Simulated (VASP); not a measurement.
# Zn (Fd-3m) in VASP: notebook

The runs below take Zn through electric field gradients, with PBE.

All numbers are computed with VASP 6.6.1; they aren't measurements. Logs are shortened: lines on timing, memory, paths and dates and some standing lists are left out, and cuts for length are marked.

## Step 1: The cell of the first run

The structure is cubic, space group Fd-3m (No. 227). Conventional cell: a = 5.913 Å, b = 5.913 Å, c = 5.913 Å, α = 90.00°, β = 90.00°, γ = 90.00°. Zn (site symmetry -43m) has 4 Zn at 2.56 Å within 3.4 Å.

This isn't the form of Zn at room conditions, which is hcp.

## Step 2: Electric field gradients, PBE (25.84 Å³/atom)

INCAR

```
  ALGO = Normal
  EDIFF = 1E-8
  ENCUT = 400
  GGA = PE
  GGA_COMPAT = False
  ISIF = 2
  ISMEAR = -1
  LASPH = True
  LCHARG = False
  LEFG = True
  LREAL = False
  LWAVE = False
  NBANDS = 19
  NELM = 120
  PREC = Accurate
  SIGMA = 0.05
```

KPOINTS

```
k-points
0
Gamma
  11 11 11
```

POSCAR

```
Zn
1.0
    0.0000000000      2.9565946775      2.9565946775
    2.9565946775      0.0000000000      2.9565946775
    2.9565946775      2.9565946775      0.0000000000
Zn
2
Direct
    0.0000000000      0.0000000000      0.0000000000
    0.2500000000      0.2500000000      0.2500000000
```

Potentials or basis: VASP PAW PBE potentials, release 64 (Zn).

Launch:

```
> cat potpaw_PBE.64/Zn/POTCAR > POTCAR
> mpirun -np 1 vasp_std > vasp.out
```

OUTCAR:

```text
EDIFF = 1E-8
   ENCUT = 400
   GGA = PE
   ISIF = 2
   ISMEAR = -1
   LASPH = True
   LREAL = False
   NELM = 120
   PREC = Accurate

 ion  position               nearest neighbor table
   1  0.000  0.000  0.000-   2 2.56   2 2.56   2 2.56   2 2.56
   2  0.250  0.250  0.250-   1 2.56   1 2.56   1 2.56   1 2.56

  LATTYP: Found a face centered cubic cell.
 ALAT       =     5.9131893550

  Lattice vectors:

 A1 = (   0.0000000000,   2.9565946775,   2.9565946775)
 A2 = (   2.9565946775,   0.0000000000,   2.9565946775)
 A3 = (   2.9565946775,   2.9565946775,   0.0000000000)

Analysis of symmetry for initial positions (statically):
=====================================================================
 Subroutine PRICEL returns:
 Original cell was already a primitive cell.

 Routine SETGRP: Setting up the symmetry group for a
 face centered cubic supercell.

 Subroutine GETGRP returns: Found 48 space group operations
 (whereof 24 operations were pure point group operations)
 out of a pool of 48 trial point group operations.

The static configuration has the point symmetry T_d .
 The point group associated with its full space group is O_h .

Analysis of symmetry for dynamics (positions and initial velocities):
=====================================================================
 Subroutine PRICEL returns:
 Original cell was already a primitive cell.

 Routine SETGRP: Setting up the symmetry group for a
 face centered cubic supercell.

 Subroutine GETGRP returns: Found 48 space group operations
 (whereof 24 operations were pure point group operations)
 out of a pool of 48 trial point group operations.

The dynamic configuration has the point symmetry T_d .
 The point group associated with its full space group is O_h .

 Subroutine INISYM returns: Found 48 space group operations
 (whereof 24 operations are pure point group operations),
 and found     1 'primitive' translations

----------------------------------------------------------------------------------------

                                     Primitive cell

  volume of cell :      51.6899

  direct lattice vectors                    reciprocal lattice vectors
     0.000000000  2.956594678  2.956594678    -0.169113475  0.169113475  0.169113475
     2.956594678  0.000000000  2.956594678     0.169113475 -0.169113475  0.169113475
     2.956594678  2.956594678  0.000000000     0.169113475  0.169113475 -0.169113475

  length of vectors
     4.181256291  4.181256291  4.181256291     0.292913131  0.292913131  0.292913131

  position of ions in fractional coordinates (direct lattice)
     0.000000000  0.000000000  0.000000000
     0.250000000  0.250000000  0.250000000

  ion indices of the primitive-cell ions
   primitive index   ion index
                 1           1
                 2           2

----------------------------------------------------------------------------------------

 KPOINTS: k-points

Automatic generation of k-mesh.
 Grid dimensions read from file:
 generate k-points for:   11   11   11

 Generating k-lattice:

  Cartesian coordinates                     Fractional coordinates (reciprocal lattice)
    -0.015373952  0.015373952  0.015373952     0.090909091  0.000000000  0.000000000
     0.015373952 -0.015373952  0.015373952     0.000000000  0.090909091  0.000000000
     0.015373952  0.015373952 -0.015373952     0.000000000  0.000000000  0.090909091

  Length of vectors
     0.026628466  0.026628466  0.026628466

  Shift w.r.t. Gamma in fractional coordinates (k-lattice)
     0.000000000  0.000000000  0.000000000

 Subroutine IBZKPT returns following result:
 ===========================================

 Found     56 irreducible k-points:

 Following reciprocal coordinates:
            Coordinates               Weight
  0.000000  0.000000  0.000000      1.000000
  0.090909  0.000000  0.000000      8.000000
  0.181818  0.000000  0.000000      8.000000
  0.272727  0.000000  0.000000      8.000000
  0.363636  0.000000  0.000000      8.000000
  0.454545  0.000000  0.000000      8.000000
[... 16 lines left out ...]
 -0.272727  0.181818  0.000000     24.000000
 -0.181818  0.181818  0.000000     12.000000
 [... further k-points ...]
   k-points           NKPTS =     56   k-points in BZ     NKDIM =     56   number of bands    NBANDS=     19
   number of dos      NEDOS =    301   number of ions     NIONS =      2
   total plane-waves  NPLWV =  21952
   dimension x,y,z NGX =    28 NGY =   28 NGZ =   28
   dimension x,y,z NGXF=    56 NGYF=   56 NGZF=   56
   ions per type =               2
   NGX,Y,Z   is equivalent  to a cutoff of  11.13, 11.13, 11.13 a.u.
   NGXF,Y,Z  is equivalent  to a cutoff of  22.27, 22.27, 22.27 a.u.
 SYSTEM =  unknown system
   PREC   = accura    normal or accurate (medium, high low for compatibility)
   ISTART =      0    job   : 0-new  1-cont  2-samecut
   ICHARG =      2    charge: 1-file 2-atom 10-const
   ISPIN  =      1    spin polarized calculation?
   LNONCOLLINEAR =      F non collinear calculations
   LSORBIT =      F    spin-orbit coupling
   LASPH  =      T    aspherical Exc in radial PAW
   ENCUT  =  400.0 eV  29.40 Ry    5.42 a.u.   6.82  6.82  6.82*2*pi/ulx,y,z
   NELM   =    120;   NELMIN=  2; NELMDL= -5     # of ELM steps
   EDIFF  = 0.1E-07   stopping-criterion for ELM
   LREAL  =      F    real-space projection
   EDIFFG = 0.1E-06   stopping-criterion for IOM
   NSW    =      0    number of steps for IOM
   IBRION =     -1    ionic relax: 0-MD 1-quasi-New 2-CG
   NFREE  =      0    steps in history (QN), initial steepest desc. (CG)
   ISIF   =      2    stress and relaxation
   ISYM   =      2    0-nonsym 1-usesym 2-fastsym
   POTIM  = 0.5000    time-step for ionic-motion
   TEBEG  =    0.0;   TEEND  =   0.0 temperature during run
   PSTRESS=    0.0 pullay stress
   NELECT =      24.0000    total number of electrons
   NUPDOWN=      -1.0000    fix difference up-down
   EMIN   =  10.00;   EMAX   =-10.00  energy-range for DOS
   EFERMI =   0.00;   METHOD = LEGACY
   ISMEAR =    -1;   SIGMA  =   0.05  broadening in eV -4-tet -1-fermi 0-gaus
   EFERMI_NEDOS =   21; number of points for ismear=-14 and -15
   IALGO  =     38    algorithm
   IMIX   =      4    mixing-type and parameters
     AMIX     =   0.40;   BMIX     =  1.00
     AMIX_MAG =   1.60;   BMIX_MAG =  1.00
  volume/ion in A,a.u.               =      25.84       174.41
  Fermi-wavevector in a.u.,A,eV,Ry     =   1.267681  2.395571 21.864782  1.607016
  Thomas-Fermi vector in A             =   2.400816
   LORBIT       =      0    0 simple, 1 ext, 2 COOP (PROOUT), +10 PAW based schemes
   GGA     = PE    functional components
   LHFCALC =     F    Hartree Fock is set to
   AEXX    =    0.0000 exact exchange contribution
   IVDW    =     0    specifies the selected vdW correction
   LEPSILON=     F    determine dielectric tensor
   LRPA    =     F    only Hartree local field effects (RPA)
 non-spin polarized calculation
  energy-cutoff  :      400.00
  volume of cell :       51.69
 maximum number of plane-waves:       954
   NGX = 13   NGY = 13   NGZ = 13

 number of electron      23.9999971 magnetization

 Free energy of the ion-electron system (eV)
  ---------------------------------------------------
  ext. energy  EPLUGINS =         0.00000000
  ---------------------------------------------------
  free energy    TOTEN  =        -1.27605449 eV

  energy without entropy =       -1.26770690  energy(sigma->0) =       -1.27188069

 E-fermi :   0.1437     XC(G=0):  -8.7444

 val. band max:        0.1258701836   @ k =   0.2727   0.0000   0.0000
 cond. band min:       0.1534478834   @ k =  -0.3636   0.4545   0.1818
 fundamental gap:      0.0275776997
 Fermi energy:         0.1436731782

 k-point     1 :       0.0000    0.0000    0.0000
  band No.  band energies     occupation
      1      -7.3362      2.00000
      2      -7.3362      2.00000
      3      -7.3362      2.00000
      4      -7.2987      2.00000
      5      -7.2987      2.00000
      6      -7.2117      2.00000
[... 11 lines left out ...]
     18       6.6555      0.00000
     19       8.7975      0.00000

 k-point     2 :       0.0909    0.0000    0.0000
  band No.  band energies     occupation
      1      -7.3566      2.00000
      2      -7.3566      2.00000
      3      -7.3351      2.00000
      4      -7.2705      2.00000
      5      -7.2705      2.00000
      6      -7.1433      2.00000
[... 476 lines left out ...]
 k-point    24 :      -0.1818    0.1818    0.0000
  band No.  band energies     occupation
      1      -7.4142      2.00000
      2      -7.3753      2.00000
      3      -7.3120      2.00000
      4      -7.2252      2.00000
      5      -7.1457      2.00000
      6      -7.0239      2.00000
[... 11 lines left out ...]
     18       8.5553      0.00000
     19       9.8883      0.00000

 [... further k-points ...]

------------------------ aborting loop because EDIFF is reached ----------------------------------------

  FORCE on cell =-STRESS in cart. coord.  units (eV):
  Direction    XX          YY          ZZ          XY          YZ          ZX
  --------------------------------------------------------------------------------------
  -------------------------------------------------------------------------------------
  Total       -0.4357805     -0.4357805     -0.4357805     -0.0000000      0.0000000     -0.0000000
  in kB      -13.5074378    -13.5074378    -13.5074378     -0.0000000      0.0000000     -0.0000000
  external PRESSURE =     -13.5074378 kB  Pullay stress =       0.0000000 kB

 VOLUME and BASIS-vectors are now :
 -----------------------------------------------------------------------------
  energy-cutoff  :      400.00
  volume of cell :       51.69
      direct lattice vectors                 reciprocal lattice vectors
     0.000000000  2.956594678  2.956594678    -0.169113475  0.169113475  0.169113475
     2.956594678  0.000000000  2.956594678     0.169113475 -0.169113475  0.169113475
     2.956594678  2.956594678  0.000000000     0.169113475  0.169113475 -0.169113475

 POSITION                                       TOTAL-FORCE (eV/Angst)
 -----------------------------------------------------------------------------------
      0.00000      0.00000      0.00000         0.000000      0.000000      0.000000
      1.47830      1.47830      1.47830        -0.000000     -0.000000     -0.000000
 -----------------------------------------------------------------------------------
    total drift:                                0.000000      0.000000      0.000000

  FREE ENERGIE OF THE ION-ELECTRON SYSTEM (eV)
  ---------------------------------------------------
  free  energy   TOTEN  =        -1.2760544897 eV

  energy  without entropy=       -1.2677068958  energy(sigma->0) =       -1.27188069

 Electric field gradients (V/A^2)
---------------------------------------------------------------------
 ion       V_xx      V_yy      V_zz      V_xy      V_xz      V_yz
---------------------------------------------------------------------
   1       0.000    -0.000    -0.000     0.006     0.006     0.006
   2       0.000    -0.000    -0.000     0.006     0.006     0.006
---------------------------------------------------------------------

 Electric field gradients after diagonalization (V/A^2)
 (convention: |V_zz| > |V_xx| > |V_yy|)
----------------------------------------------------------------------
 ion       V_xx      V_yy      V_zz     asymmetry (V_yy - V_xx)/ V_zz
----------------------------------------------------------------------
   1      -0.006    -0.006     0.013       0.000
   2      -0.006    -0.006     0.013       0.000
----------------------------------------------------------------------

           NMR quadrupolar parameters

 Cq : quadrupolar parameter    Cq=e*Q*V_zz/h
 eta: asymmetry parameters     (V_yy - V_xx)/ V_zz
 Q  : nuclear electric quadrupole moment in mb (millibarn)
----------------------------------------------------------------------
 ion       Cq(MHz)       eta       Q (mb)
----------------------------------------------------------------------
   1       0.000       0.000       1.000
   2       0.000       0.000       1.000
----------------------------------------------------------------------
```

Run time: 39 s. Hardware: 1 thread of Intel Xeon 8481C, shared host; peak memory 0.16 GiB.

Results:

```
Free energy                             : -1.2761 eV
Pressure                                : -1.4 GPa
Band gap on the k mesh                  : zero (bands 12 and 13 overlap by 5.55 eV)
Largest electric field gradient by atom : under 0.05 V/Å² on every atom
```

(Part 1 of 2 ends here.)

The gap in the log of VASP goes by the Fermi energy; the results here count the filled bands.